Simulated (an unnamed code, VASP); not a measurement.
# Two plane-wave programs on NaF

POSCAR

```
NaF
1.0
    3.9067452882      0.0000000000      0.0000000000
   -1.9533726441      3.3833406657      0.0000000000
    0.0000000000      0.0000000000      4.5968944562
Na F
2 2
Direct
    0.3333333333      0.6666666667     -0.0625000000
    0.6666666667      0.3333333333      0.4375000000
    0.3333333333      0.6666666667      0.4375000000
    0.6666666667      0.3333333333      0.9375000000
```

File INCAR.step1:

```
SYSTEM = NaF
ALGO     = Normal         ! electronic algorithm
EDIFF    = 1E-4           ! SCF threshold, eV
ENCUT    = 520            ! plane-wave cutoff, eV
GGA      = PE             ! functional
ISMEAR   = 0              ! smearing method
LASPH    = .True.         ! aspherical terms in the spheres
LCHARG   = .False.        ! write CHGCAR
LREAL    = .False.        ! projectors in reciprocal space
LWAVE    = .True.         ! write WAVECAR
NBANDS   = 22             ! bands
NELM     = 100            ! most SCF steps
PREC     = Accurate       ! precision mode
SIGMA    = 0.01           ! smearing width, eV
```

INCAR.step2

```
SYSTEM = NaF
ALGO     = Normal         ! electronic algorithm
EDIFF    = 1E-6           ! SCF threshold, eV
ENCUT    = 520            ! plane-wave cutoff, eV
ISIF     = 2              ! what is computed and relaxed
ISMEAR   = 0              ! smearing method
ISTART   = 1            
LASPH    = .True.         ! aspherical terms in the spheres
LCHARG   = .True.         ! write CHGCAR
LELF     = .True.         ! ELF
LMIXTAU  = .True.       
LREAL    = .False.        ! projectors in reciprocal space
LVHAR    = .True.       
LWAVE    = .False.        ! write WAVECAR
METAGGA  = R2SCAN         ! meta-GGA
NBANDS   = 22             ! bands
NELM     = 100            ! most SCF steps
PREC     = Accurate       ! precision mode
SIGMA    = 0.01           ! smearing width, eV
```

Contents of KPOINTS:

```
k-points
0
Gamma
  12 12 6
  0 0 0
```

Input for the unnamed code:

```yaml
crystal:
  lattice:
    - [3.9067452882, 0.0, 0.0]
    - [-1.9533726441, 3.3833406657, 0.0]
    - [0.0, 0.0, 4.5968944562]
  atoms:
    - { symbol: Na, position: [0.3333333333, 0.6666666667, -0.0625] }
    - { symbol: Na, position: [0.6666666667, 0.3333333333, 0.4375] }
    - { symbol: F, position: [0.3333333333, 0.6666666667, 0.4375] }
    - { symbol: F, position: [0.6666666667, 0.3333333333, 0.9375] }
kpoints:
  mp_grid: { grid: [12, 12, 6] }
  band_path:
    path:
      - [0.0, 0.0, 0.0]
      - [0.5, 0.0, 0.0]
      - [0.3333333333, 0.3333333333, 0.0]
      - [0.0, 0.0, 0.5]
      - [0.5, 0.0, 0.5]
      - [0.3333333333, 0.3333333333, 0.5]
    npoints: 1
hamiltonian:
  xc: r2scan
scf:
  occupations: { method: fixed }
  n_extra_bands: 5
output:
  forces: true
  stress: true
  eigenvalues: true
```

Change from the starting cell: hydrostatic strain +1.0%.

Alike in both runs: task single point; functional r2SCAN; k mesh 12 × 12 × 6; no spin polarisation.

```csv
,VASP,unnamed code
version,VASP 6.6.1,unnamed code
potentials or method,"VASP PAW PBE potentials, release 64 (Na_pv, F)","plane waves, PAW"
plane-wave cutoff (eV),520,500
occupations,"gaussian, width 0.01 eV",fixed
valence electrons in the cell,28,32
```

```csv
,VASP,unnamed code,unnamed code less VASP
gap on the k mesh at the Fermi level (eV),6.26,6.24,-0.014
pressure (GPa),-1.7,-1.2,+0.48
"traceless stress, the component that is largest in VASP (GPa)",-0.16,-0.13,+0.023
```

VASP's potentials were made for PBE, not for r2SCAN. VASP's potentials hold 28 valence electrons a cell and the unnamed code's 32, so a difference there can come from the potentials and not from the codes.

Time and hardware:

- unnamed code: 13 s of wall time on 2 threads of an Arm Neoverse N1, started by `dft run input.yaml --threads 2 --pin off --max-ram 2211MiB --backend cpu --events-out ev --progress --plain --runs-dir out`.

Each time is that of a single run on a shared host, so it is rough. A time includes anything else that the run computed. The unnamed code was a development build. These times show the scale of the cost.
